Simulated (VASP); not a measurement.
# Ti (I4/mmm) in VASP: a series of runs

Runs on Ti. Level: r2SCAN. Tasks: single point.

Program: VASP 6.6.1. These are calculated values, not measurements. Logs are shortened: lines on timing, memory, paths and dates and some standing lists are left out, and cuts for length are marked.

## (1) The cell of the first run

Symmetry: I4/mmm, No. 139, tetragonal system. The conventional cell has a = 2.727 Å, b = 2.727 Å, c = 3.958 Å, α = 90.00°, β = 90.00°, γ = 90.00°. Within 3.6 Å of Ti (site symmetry 4/mmm) lie 12 Ti at 2.73 to 2.76 Å.

## (2) Single point, r2SCAN (strain -0.050 along x and y, -0.025 along z)

Input file POSCAR:

```
Ti
1.0
    0.0000000000      1.9285000000      1.9792500000
    1.9285000000      0.0000000000      1.9792500000
    1.9285000000      1.9285000000      0.0000000000
Ti
1
Direct
    0.0000000000      0.0000000000      0.0000000000
```

Input file INCAR.step1:

```
SYSTEM = Ti
PREC = Accurate
ENCUT = 520
ISMEAR = 0
SIGMA = 0.15
LREAL = .False.
LASPH = .True.
NELM = 60
NBANDS = 12
GGA = PE
ALGO = Normal
EDIFF = 1E-4
LWAVE = .True.
LCHARG = .False.
```

Input file INCAR.step2:

```
SYSTEM = Ti
PREC = Accurate
ENCUT = 520
EDIFF = 1E-7
ISMEAR = 0
SIGMA = 0.15
LREAL = .False.
LASPH = .True.
NELM = 60
ALGO = Normal
ISIF = 2
LWAVE = .False.
LCHARG = .False.
METAGGA = R2SCAN
LMIXTAU = .True.
NBANDS = 12
ISTART = 1
```

Input file KPOINTS:

```
regular mesh
0
Gamma
  20 20 20
  0 0 0
```

Potentials or basis: VASP PAW PBE potentials, release 64 (Ti_sv).

On the command line:

```sh
cat potpaw_PBE.64/Ti_sv/POTCAR > POTCAR
cp INCAR.step1 INCAR
mpirun -np 1 vasp_std > vasp.out
cp INCAR.step2 INCAR
mpirun -np 1 vasp_std > vasp.out
```

OUTCAR:

```text
SYSTEM = Ti
   PREC = Accurate
   ENCUT = 520
   EDIFF = 1E-7
   ISMEAR = 0
   LREAL = .False.
   LASPH = .True.
   NELM = 60
   ISIF = 2
   METAGGA = R2SCAN
   ISTART = 1

 ion  position               nearest neighbor table
   1  0.000  0.000  0.000-

  LATTYP: Found a body centered tetragonal cell.
 ALAT       =     2.7273108550
 C/A-ratio  =     1.4514297088

  Lattice vectors:

 A1 = (  -1.9285000000,   0.0000000000,   1.9792500000)
 A2 = (   1.9285000000,   0.0000000000,   1.9792500000)
 A3 = (   0.0000000000,   1.9285000000,  -1.9792500000)

Analysis of symmetry for initial positions (statically):
=====================================================================
 Subroutine PRICEL returns:
 Original cell was already a primitive cell.

 Routine SETGRP: Setting up the symmetry group for a
 body centered tetragonal supercell.

 Subroutine GETGRP returns: Found 16 space group operations
 (whereof 16 operations were pure point group operations)
 out of a pool of 16 trial point group operations.

The static configuration has the point symmetry D_4h.

Analysis of symmetry for dynamics (positions and initial velocities):
=====================================================================
 Subroutine PRICEL returns:
 Original cell was already a primitive cell.

 Routine SETGRP: Setting up the symmetry group for a
 body centered tetragonal supercell.

 Subroutine GETGRP returns: Found 16 space group operations
 (whereof 16 operations were pure point group operations)
 out of a pool of 16 trial point group operations.

The dynamic configuration has the point symmetry D_4h.

 Subroutine INISYM returns: Found 16 space group operations
 (whereof 16 operations are pure point group operations),
 and found     1 'primitive' translations

----------------------------------------------------------------------------------------

                                     Primitive cell

  volume of cell :      14.7221

  direct lattice vectors                    reciprocal lattice vectors
     0.000000000  1.928500000  1.979250000    -0.259268862  0.259268862  0.252620942
     1.928500000  0.000000000  1.979250000     0.259268862 -0.259268862  0.252620942
     1.928500000  1.928500000  0.000000000     0.259268862  0.259268862 -0.252620942

  length of vectors
     2.763429538  2.763429538  2.727310855     0.445261750  0.445261750  0.445261750

  position of ions in fractional coordinates (direct lattice)
     0.000000000  0.000000000  0.000000000

  ion indices of the primitive-cell ions
[... 83 lines left out ...]
   TEBEG  =    0.0;   TEEND  =   0.0 temperature during run
   PSTRESS=    0.0 pullay stress
   NELECT =      12.0000    total number of electrons
   NUPDOWN=      -1.0000    fix difference up-down
   EMIN   =  10.00;   EMAX   =-10.00  energy-range for DOS
   EFERMI =   0.00;   METHOD = LEGACY
   ISMEAR =     0;   SIGMA  =   0.15  broadening in eV -4-tet -1-fermi 0-gaus
   EFERMI_NEDOS =   21; number of points for ismear=-14 and -15
   IALGO  =     38    algorithm
   IMIX   =      4    mixing-type and parameters
     AMIX     =   0.40;   BMIX     =  1.00
     AMIX_MAG =   1.60;   BMIX_MAG =  1.00
  volume/ion in A,a.u.               =      14.72        99.35
  Fermi-wavevector in a.u.,A,eV,Ry     =   1.529250  2.889864 31.818677  2.338607
  Thomas-Fermi vector in A             =   2.636897
   LORBIT       =      0    0 simple, 1 ext, 2 COOP (PROOUT), +10 PAW based schemes
   METAGGA = R2SCAN    functional components
   LHFCALC =     F    Hartree Fock is set to
   AEXX    =    0.0000 exact exchange contribution
   IVDW    =     0    specifies the selected vdW correction
   LEPSILON=     F    determine dielectric tensor
   LRPA    =     F    only Hartree local field effects (RPA)
 non-spin polarized calculation
 Gauss-broadening in eV      SIGMA  =   0.15
  energy-cutoff  :      520.00
  volume of cell :       14.72
 maximum number of plane-waves:       408
 NGX is ok and might be reduce to    24

 number of electron      12.0000002 magnetization

 Free energy of the ion-electron system (eV)
  ---------------------------------------------------
  ext. energy  EPLUGINS =         0.00000000
  ---------------------------------------------------
  free energy    TOTEN  =       -12.70166718 eV

  energy without entropy =      -12.68682129  energy(sigma->0) =      -12.69424424

 E-fermi :  10.1389     XC(G=0): -13.2849

 val. band max:       10.1284905322   @ k =  -0.3000   0.3000   0.1500
 cond. band min:      10.1435179500   @ k =   0.5000   0.2500   0.1500
 fundamental gap:      0.0150274178
 Fermi energy:        10.1388599084

 k-point     1 :       0.0000    0.0000    0.0000
  band No.  band energies     occupation
      1     -48.6291      2.00000
      2     -23.1832      2.00000
      3     -23.1801      2.00000
      4     -23.1801      2.00000
      5       3.3558      2.00000
      6      11.0751      0.00000
      7      11.3209      0.00000
      8      11.3209      0.00000
      9      13.2947      0.00000
     10      13.5933      0.00000
     11      26.8244      0.00000
     12      32.0225      0.00000
[... 331 lines left out ...]
 k-point    24 :      -0.3500    0.0500    0.0000
  band No.  band energies     occupation
      1     -48.4184      2.00000
      2     -24.1727      2.00000
      3     -23.3471      2.00000
      4     -23.2763      2.00000
      5       6.7779      2.00000
      6      10.2743      0.20154
      7      11.1052      0.00000
      8      11.4748      0.00000
      9      14.0283      0.00000
     10      14.5907      0.00000
     11      22.4604      0.00000
     12      26.8233      0.00000

 [... further k-points ...]

------------------------ aborting loop because EDIFF is reached ----------------------------------------

  FORCE on cell =-STRESS in cart. coord.  units (eV):
  Direction    XX          YY          ZZ          XY          YZ          ZX
  --------------------------------------------------------------------------------------
  -------------------------------------------------------------------------------------
  Total        2.2761790      2.2761790      2.2027420      0.0000000     -0.0000000     -0.0000000
  in kB      247.7120039    247.7120039    239.7200008      0.0000000     -0.0000000     -0.0000000
  external PRESSURE =     245.0480029 kB  Pullay stress =       0.0000000 kB

 VOLUME and BASIS-vectors are now :
 -----------------------------------------------------------------------------
  energy-cutoff  :      520.00
  volume of cell :       14.72
      direct lattice vectors                 reciprocal lattice vectors
     0.000000000  1.928500000  1.979250000    -0.259268862  0.259268862  0.252620942
     1.928500000  0.000000000  1.979250000     0.259268862 -0.259268862  0.252620942
     1.928500000  1.928500000  0.000000000     0.259268862  0.259268862 -0.252620942

 POSITION                                       TOTAL-FORCE (eV/Angst)
 -----------------------------------------------------------------------------------
      0.00000      0.00000      0.00000         0.000000      0.000000      0.000000
 -----------------------------------------------------------------------------------
    total drift:                                0.000000      0.000000     -0.000000

  FREE ENERGIE OF THE ION-ELECTRON SYSTEM (eV)
  ---------------------------------------------------
  free  energy   TOTEN  =       -12.7016671808 eV

  energy  without entropy=      -12.6868212895  energy(sigma->0) =      -12.69424424
```

OUTCAR.step1:

```text
SYSTEM = Ti
   PREC = Accurate
   ENCUT = 520
   ISMEAR = 0
   LREAL = .False.
   LASPH = .True.
   NELM = 60
[... 578 lines left out ...]
 -----------------------------------------------------------------------------------
      0.00000      0.00000      0.00000         0.000000      0.000000      0.000000
 -----------------------------------------------------------------------------------
    total drift:                                0.000000      0.000000     -0.000000

  FREE ENERGIE OF THE ION-ELECTRON SYSTEM (eV)
  ---------------------------------------------------
  free  energy   TOTEN  =        -7.6178103109 eV

  energy  without entropy=       -7.6018884666  energy(sigma->0) =       -7.60984939
```

OSZICAR.step1:

```text
N       E                     dE             d eps       ncg     rms          rms(c)
DAV:   1     0.867381714816E+02    0.86738E+02   -0.65843E+03 15492   0.125E+03
DAV:   2    -0.428368119522E+01   -0.91022E+02   -0.88385E+02 15600   0.299E+02
DAV:   3    -0.825057920266E+01   -0.39669E+01   -0.39252E+01 20552   0.643E+01
DAV:   4    -0.834356711940E+01   -0.92988E-01   -0.92895E-01 17380   0.860E+00
DAV:   5    -0.834585195361E+01   -0.22848E-02   -0.22847E-02 18308   0.118E+00    0.998E+00
DAV:   6    -0.760140698536E+01    0.74444E+00   -0.15192E+00 16964   0.191E+01    0.304E+00
DAV:   7    -0.759937634231E+01    0.20306E-02   -0.11099E-01 18832   0.424E+00    0.150E+00
DAV:   8    -0.761751038226E+01   -0.18134E-01   -0.51399E-02 16004   0.254E+00    0.130E-01
DAV:   9    -0.761769618236E+01   -0.18580E-03   -0.46899E-03 18516   0.677E-01    0.113E-01
DAV:  10    -0.761784027893E+01   -0.14410E-03   -0.39822E-04 16500   0.205E-01    0.253E-02
DAV:  11    -0.761781031091E+01    0.29968E-04   -0.29922E-05  9660   0.729E-02
   1 F= -.76178103E+01 E0= -.76098494E+01  d E =-.159218E-01
```

Run time: 7.7 min. Hardware: 1 thread of Intel Xeon Platinum 8375C at 2.90GHz (Ice Lake), shared host; peak memory 0.23 GiB.

Results:

```yaml
Free_energy: -12.7017 eV
Pressure: 24.5 GPa
Band_gap_on_the_k_mesh: zero (bands 6 and 7 overlap by 1.58 eV)
```

Levels at points of the mesh, in eV from the Fermi level:
| k point | band 3 | band 4 | band 5 | band 6 | band 7 | band 8 | band 9 | band 10 |
| --- | --- | --- | --- | --- | --- | --- | --- | --- |
| (0.00, 0.00, 0.00) | -33.32 | -33.32 | -6.78 | 0.94 | 1.18 | 1.18 | 3.16 | 3.45 |
| (0.50, 0.00, 0.00) | -33.48 | -33.44 | -3.12 | 0.83 | 0.99 | 1.11 | 4.57 | 4.69 |
| (0.50, 0.50, 0.00) | -33.69 | -33.69 | -3.32 | -2.25 | 3.36 | 4.69 | 4.94 | 4.94 |
| (0.50, 0.00, 0.50) | -33.76 | -33.71 | -3.35 | -2.35 | 3.95 | 4.67 | 4.85 | 5.05 |

Caveat: the cell differs from its parent crystal (strain -0.050 along x and y, -0.025 along z); the cell stands under pressure; the PAW data sets were made with another functional, which shifts forces and pressure a little.

(Continued in part 2 of 3.)
